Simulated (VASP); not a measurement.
# NaCl (P6_3/mmc) in VASP: notebook

The runs below take NaCl through single point, with r2SCAN.

All numbers are computed with VASP 6.6.1; they aren't measurements. Logs are shortened: lines on timing, memory, paths and dates and some standing lists are left out, and cuts for length are marked.

### Step 1. The cell of the first run

It takes space group P6_3/mmc (No. 194, hexagonal). Conventional cell: a = 3.853 Å, b = 3.853 Å, c = 6.669 Å, α = 90.00°, β = 90.00°, γ = 120.00°. Within 3.7 Å of Na (site symmetry -3m) lie 6 Cl at 2.78 Å and 2 Na at 3.33 Å. Cl (site symmetry -6m2) has 6 Na at 2.78 Å within 3.7 Å.

### Step 2. Single point, r2SCAN (21.43 Å³/atom)

Contents of POSCAR:

```
NaCl
1.0
    3.8529529129      0.0000000000      0.0000000000
   -1.9264764565      3.3367551021      0.0000000000
    0.0000000000      0.0000000000      6.6687631099
Na Cl
2 2
Direct
    0.0000000000      0.0000000000      0.0000000000
    0.0000000000      0.0000000000      0.5000000000
    0.3333333333      0.6666666667      0.2500000000
    0.6666666667      0.3333333333      0.7500000000
```

Contents of INCAR.step1:

```
SYSTEM = NaCl
  PREC = Accurate
  ENCUT = 520
  ISMEAR = 0
  SIGMA = 0.01
  LREAL = .False.
  LASPH = .True.
  NELM = 80
  NBANDS = 22
  GGA = PE
  ALGO = Normal
  EDIFF = 1E-4
  LWAVE = .True.
  LCHARG = .False.
```

Contents of INCAR.step2:

```
SYSTEM = NaCl
  PREC = Accurate
  ENCUT = 520
  EDIFF = 1E-7
  ISMEAR = 0
  SIGMA = 0.01
  LREAL = .False.
  LASPH = .True.
  NELM = 80
  ALGO = Normal
  ISIF = 2
  LWAVE = .False.
  LCHARG = .False.
  METAGGA = R2SCAN
  LMIXTAU = .True.
  NBANDS = 22
  ISTART = 1
```

Contents of KPOINTS:

```
regular mesh
0
Gamma
  6 6 4
  0 0 0
```

Potentials or basis: VASP PAW PBE potentials, release 64 (Na_pv, Cl).

Command:

```sh
cat potpaw_PBE.64/Na_pv/POTCAR potpaw_PBE.64/Cl/POTCAR > POTCAR
cp INCAR.step1 INCAR
mpirun -np 1 vasp_std > vasp.out
cp INCAR.step2 INCAR
mpirun -np 1 vasp_std > vasp.out
```

OUTCAR:

```text
SYSTEM = NaCl
   PREC = Accurate
   ENCUT = 520
   EDIFF = 1E-7
   ISMEAR = 0
   LREAL = .False.
   LASPH = .True.
   NELM = 80
   ISIF = 2
   METAGGA = R2SCAN
   ISTART = 1

 ion  position               nearest neighbor table
   1  0.000  0.000  0.000-
   2  0.000  0.000  0.500-
   3  0.333  0.667  0.250-
   4  0.667  0.333  0.750-

  LATTYP: Found a hexagonal cell.
 ALAT       =     3.8529529129
 C/A-ratio  =     1.7308187410

  Lattice vectors:

 A1 = (   3.8529529129,   0.0000000000,   0.0000000000)
 A2 = (  -1.9264764565,   3.3367551021,   0.0000000000)
 A3 = (   0.0000000000,   0.0000000000,   6.6687631099)

Analysis of symmetry for initial positions (statically):
=====================================================================
 Subroutine PRICEL returns:
 Original cell was already a primitive cell.

 Routine SETGRP: Setting up the symmetry group for a
 hexagonal supercell.

 Subroutine GETGRP returns: Found 24 space group operations
 (whereof 12 operations were pure point group operations)
 out of a pool of 24 trial point group operations.

The static configuration has the point symmetry D_3d.
 The point group associated with its full space group is D_6h.

Analysis of symmetry for dynamics (positions and initial velocities):
=====================================================================
 Subroutine PRICEL returns:
 Original cell was already a primitive cell.

 Routine SETGRP: Setting up the symmetry group for a
 hexagonal supercell.

 Subroutine GETGRP returns: Found 24 space group operations
 (whereof 12 operations were pure point group operations)
 out of a pool of 24 trial point group operations.

The dynamic configuration has the point symmetry D_3d.
 The point group associated with its full space group is D_6h.

 Subroutine INISYM returns: Found 24 space group operations
 (whereof 12 operations are pure point group operations),
 and found     1 'primitive' translations

----------------------------------------------------------------------------------------

                                     Primitive cell

  volume of cell :      85.7360

  direct lattice vectors                    reciprocal lattice vectors
     3.852952913  0.000000000  0.000000000     0.259541194  0.149846178  0.000000000
[... 84 lines left out ...]
   ENCUT  =  520.0 eV  38.22 Ry    6.18 a.u.   7.16  7.16 12.40*2*pi/ulx,y,z
   NELM   =     80;   NELMIN=  2; NELMDL=  0     # of ELM steps
   EDIFF  = 0.1E-06   stopping-criterion for ELM
   LREAL  =      F    real-space projection
   EDIFFG = 0.1E-05   stopping-criterion for IOM
   NSW    =      0    number of steps for IOM
   IBRION =     -1    ionic relax: 0-MD 1-quasi-New 2-CG
   NFREE  =      0    steps in history (QN), initial steepest desc. (CG)
   ISIF   =      2    stress and relaxation
   ISYM   =      2    0-nonsym 1-usesym 2-fastsym
   POTIM  = 0.5000    time-step for ionic-motion
   TEBEG  =    0.0;   TEEND  =   0.0 temperature during run
   PSTRESS=    0.0 pullay stress
   NELECT =      28.0000    total number of electrons
   NUPDOWN=      -1.0000    fix difference up-down
   EMIN   =  10.00;   EMAX   =-10.00  energy-range for DOS
   EFERMI =   0.00;   METHOD = LEGACY
   ISMEAR =     0;   SIGMA  =   0.01  broadening in eV -4-tet -1-fermi 0-gaus
   EFERMI_NEDOS =   21; number of points for ismear=-14 and -15
   IALGO  =     38    algorithm
   IMIX   =      4    mixing-type and parameters
     AMIX     =   0.40;   BMIX     =  1.00
     AMIX_MAG =   1.60;   BMIX_MAG =  1.00
  volume/ion in A,a.u.               =      21.43       144.64
  Fermi-wavevector in a.u.,A,eV,Ry     =   1.127387  2.130453 17.293028  1.271002
  Thomas-Fermi vector in A             =   2.264073
   LORBIT       =      0    0 simple, 1 ext, 2 COOP (PROOUT), +10 PAW based schemes
   METAGGA = R2SCAN    functional components
   LHFCALC =     F    Hartree Fock is set to
   AEXX    =    0.0000 exact exchange contribution
   IVDW    =     0    specifies the selected vdW correction
   LEPSILON=     F    determine dielectric tensor
   LRPA    =     F    only Hartree local field effects (RPA)
 non-spin polarized calculation
 Gauss-broadening in eV      SIGMA  =   0.01
  energy-cutoff  :      520.00
  volume of cell :       85.74
 maximum number of plane-waves:      2356
 NGX is ok and might be reduce to    30

 number of electron      27.9999970 magnetization

 Free energy of the ion-electron system (eV)
  ---------------------------------------------------
  ext. energy  EPLUGINS =         0.00000000
  ---------------------------------------------------
  free energy    TOTEN  =       -27.46647068 eV

  energy without entropy =      -27.46647068  energy(sigma->0) =      -27.46647068

 E-fermi :  -0.7179     XC(G=0):  -8.8529

 val. band max:       -0.8062883985   @ k =   0.0000   0.0000   0.0000
 cond. band min:       5.2097499661   @ k =   0.0000   0.0000   0.0000
 fundamental gap:      6.0160383646
 Fermi energy:        -0.7178787566

 k-point     1 :       0.0000    0.0000    0.0000
  band No.  band energies     occupation
      1     -22.4730      2.00000
      2     -22.4123      2.00000
      3     -22.4121      2.00000
      4     -22.4051      2.00000
      5     -22.4049      2.00000
      6     -22.4020      2.00000
[... 514 lines left out ...]
     21      11.5684      0.00000
     22      11.5684      0.00000

------------------------ aborting loop because EDIFF is reached ----------------------------------------

  FORCE on cell =-STRESS in cart. coord.  units (eV):
  Direction    XX          YY          ZZ          XY          YZ          ZX
  --------------------------------------------------------------------------------------
  -------------------------------------------------------------------------------------
  Total        0.3785871      0.3785871      0.3717029     -0.0000000     -0.0000000      0.0000000
  in kB        7.0747821      7.0747821      6.9461339     -0.0000000     -0.0000000      0.0000000
  external PRESSURE =       7.0318994 kB  Pullay stress =       0.0000000 kB

 VOLUME and BASIS-vectors are now :
 -----------------------------------------------------------------------------
  energy-cutoff  :      520.00
  volume of cell :       85.74
      direct lattice vectors                 reciprocal lattice vectors
     3.852952913  0.000000000  0.000000000     0.259541194  0.149846178  0.000000000
    -1.926476457  3.336755102  0.000000000     0.000000000  0.299692357  0.000000000
     0.000000000  0.000000000  6.668763110     0.000000000  0.000000000  0.149952845

 POSITION                                       TOTAL-FORCE (eV/Angst)
 -----------------------------------------------------------------------------------
      0.00000      0.00000      0.00000        -0.000000     -0.000000      0.000000
      0.00000      0.00000      3.33438        -0.000000     -0.000000      0.000000
     -0.00000      2.22450      1.66719        -0.000000      0.000000      0.000000
      1.92648      1.11225      5.00157         0.000000     -0.000000     -0.000000
 -----------------------------------------------------------------------------------
    total drift:                               -0.000000      0.000000     -0.000000

  FREE ENERGIE OF THE ION-ELECTRON SYSTEM (eV)
  ---------------------------------------------------
  free  energy   TOTEN  =       -27.4664706834 eV

  energy  without entropy=      -27.4664706834  energy(sigma->0) =      -27.46647068
```

OSZICAR.step1:

```text
N       E                     dE             d eps       ncg     rms          rms(c)
DAV:   1     0.267299499169E+03    0.26730E+03   -0.13776E+04   940   0.132E+03
DAV:   2     0.121740054442E+02   -0.25513E+03   -0.24268E+03  1006   0.363E+02
DAV:   3    -0.130906918091E+02   -0.25265E+02   -0.25055E+02  1160   0.113E+02
DAV:   4    -0.137760823492E+02   -0.68539E+00   -0.68458E+00  1080   0.205E+01
DAV:   5    -0.137946945337E+02   -0.18612E-01   -0.18611E-01  1258   0.326E+00    0.308E+00
DAV:   6    -0.134229280864E+02    0.37177E+00   -0.67764E-01  1160   0.424E+00    0.232E+00
DAV:   7    -0.133980305613E+02    0.24898E-01   -0.16054E-01  1214   0.206E+00    0.160E+00
DAV:   8    -0.134092027486E+02   -0.11172E-01   -0.20614E-02   996   0.114E+00    0.420E-01
DAV:   9    -0.134088528677E+02    0.34988E-03   -0.70789E-04  1178   0.190E-01    0.129E-01
DAV:  10    -0.134092022502E+02   -0.34938E-03   -0.60228E-04   992   0.181E-01    0.387E-02
DAV:  11    -0.134091966083E+02    0.56420E-05   -0.20636E-05   644   0.476E-02
   1 F= -.13409197E+02 E0= -.13409197E+02  d E =-.116718E-35
```

Wall time 79 s (1 thread of Intel Xeon 6975P-C (Granite Rapids), shared host); peak memory 0.21 GiB.

What came out:

```
Free energy            : -27.4665 eV
Pressure               : 0.7 GPa
Band gap on the k mesh : 6.02 eV
```

Caveat: the PAW data sets were made with another functional, which shifts forces and pressure a little.

### Step 3. Single point, r2SCAN

This run uses another cell than the first one, of 22.10 Å³/atom.

Contents of POSCAR:

```
NaCl
1.0
    3.8922714746      0.0000000000      0.0000000000
   -1.9461357373      3.3708059754      0.0000000000
    0.0000000000      0.0000000000      6.7368164133
Na Cl
2 2
Direct
    0.0000000000      0.0000000000      0.0000000000
    0.0000000000      0.0000000000      0.5000000000
    0.3333333333      0.6666666667      0.2500000000
    0.6666666667      0.3333333333      0.7500000000
```

Contents of INCAR.step1:

```
SYSTEM = NaCl
PREC = Accurate
ENCUT = 520
ISMEAR = 0
SIGMA = 0.01
LREAL = .FALSE.
LASPH = .TRUE.
NELM = 80
NBANDS = 22
GGA = PE
ALGO = Normal
EDIFF = 1E-4
LWAVE = .TRUE.
LCHARG = .FALSE.
```

Contents of INCAR.step2:

```
SYSTEM = NaCl
PREC = Accurate
ENCUT = 520
EDIFF = 1E-6
ISMEAR = 0
SIGMA = 0.01
LREAL = .FALSE.
LASPH = .TRUE.
NELM = 80
ALGO = Normal
ISIF = 2
LWAVE = .FALSE.
LCHARG = .FALSE.
METAGGA = R2SCAN
LMIXTAU = .TRUE.
NBANDS = 22
ISTART = 1
```

Contents of KPOINTS:

```
Automatic mesh
0
G
  6 6 4
  0 0 0
```

Potentials or basis: VASP PAW PBE potentials, release 64 (Na_pv, Cl).

Command:

```sh
cat potpaw_PBE.64/Na_pv/POTCAR potpaw_PBE.64/Cl/POTCAR > POTCAR
cp INCAR.step1 INCAR
mpirun -np 1 vasp_std > vasp.out
cp INCAR.step2 INCAR
mpirun -np 1 vasp_std > vasp.out
```

Wall time 80 s (1 thread of Intel Xeon 6975P-C (Granite Rapids), shared host); peak memory 0.21 GiB.

It converged, with:

```
Free energy            : -27.4709 eV
Pressure               : -0.2 GPa
Band gap on the k mesh : 5.89 eV
```

Stress tensor (GPa, compression positive):
```
-0.15  0.00  0.00
 0.00 -0.15  0.00
 0.00  0.00 -0.26
```

Levels at points of the mesh, in eV from the valence-band top:
| k point | band 12 | band 13 | band 14 | band 15 | band 16 | band 17 |
| --- | --- | --- | --- | --- | --- | --- |
| (0.00, 0.00, 0.00) | -0.23 | 0.00 | 0.00 | 5.89 | 8.07 | 10.83 |
| (0.50, 0.00, 0.00) | -0.67 | -0.59 | -0.33 | 8.39 | 8.65 | 9.04 |
| (0.00, 0.00, 0.50) | -0.12 | -0.12 | -0.12 | 7.35 | 7.35 | 10.45 |
| (0.50, 0.00, 0.50) | -0.68 | -0.46 | -0.46 | 8.28 | 8.28 | 9.57 |

Caveat: the PAW data sets were made with another functional, which shifts forces and pressure a little.
